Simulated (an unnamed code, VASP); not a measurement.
# Two plane-wave programs on AgCl

INCAR

```
PREC = Accurate ; ENCUT = 520
EDIFF = 1E-7 ; ISMEAR = 0
SIGMA = 0.01 ; LREAL = False
LASPH = True ; NELM = 80
ALGO = Normal ; ISIF = 2
LWAVE = False ; LCHARG = False
GGA = PE ; NBANDS = 26
```

File KPOINTS:

```
regular mesh
0
Gamma
  6 6 4
```

Contents of POSCAR:

```
AgCl
1.0
    4.0040690149      0.0000000000      0.1991249368
    0.0000000000      4.0078862966      0.0000000000
   -0.2773820492      0.0000000000      5.6594034582
Ag Cl
2 2
Direct
    0.2503409233      0.2500000000      0.2503830942
    0.7496590767      0.7500000000      0.7496169058
    0.7499411149      0.7500000000      0.2497124012
    0.2500588851      0.2500000000      0.7502875988
```

Input for the unnamed code:

```yaml
crystal:
  lattice:
    - [4.0040690149, 0.0, 0.1991249368]
    - [0.0, 4.0078862966, 0.0]
    - [-0.2773820492, 0.0, 5.6594034582]
  atoms:
    - { symbol: Ag, position: [0.2503409233, 0.25, 0.2503830942] }
    - { symbol: Ag, position: [0.7496590767, 0.75, 0.7496169058] }
    - { symbol: Cl, position: [0.7499411149, 0.75, 0.2497124012] }
    - { symbol: Cl, position: [0.2500588851, 0.25, 0.7502875988] }
kpoints:
  mp_grid: { grid: [6, 6, 4] }
hamiltonian:
  xc: pbe
scf:
  occupations: { method: fixed }
  n_extra_bands: 5
output:
  forces: true
  stress: true
  eigenvalues: true
```

Alike in both runs: task single point; functional PBE; k mesh 6 × 6 × 4; no spin polarisation.

|  | VASP | unnamed code |
| --- | --- | --- |
| version | VASP 6.6.1 | unnamed code |
| potentials or method | VASP PAW PBE potentials, release 64 (Ag, Cl) | plane waves, PAW |
| plane-wave cutoff (eV) | 520 | 420 |
| occupations | gaussian, width 0.01 eV | fixed |
| valence electrons in the cell | 36 | 52 |

|  | VASP | unnamed code | unnamed code less VASP |
| --- | --- | --- | --- |
| gap on the k mesh at the Fermi level (eV) | 0.93 | 0.93 | +0.002 |
| pressure (GPa) | -1.3 | -1.2 | +0.12 |

VASP's potentials hold 36 valence electrons a cell and the unnamed code's 52, so a difference there can come from the potentials and not from the codes.

How long it took:

|  | unnamed code | VASP |
| --- | --- | --- |
| wall time | 3.3 s | not given |
| run on | 2 threads | 1 core |
| processor | Arm Neoverse V2 | Intel Xeon Platinum 8488C (Sapphire Rapids) |
| launch command | `dft run input.yaml --threads 2 --pin off --max-ram 2764MiB --backend cpu --events-out ev --progress --plain --runs-dir out` | `mpirun -np 1 vasp_std > vasp.out` |

Each time is that of a single run on a shared host, so it is rough. A run may also have computed things that aren't shown. The unnamed code was a development build.
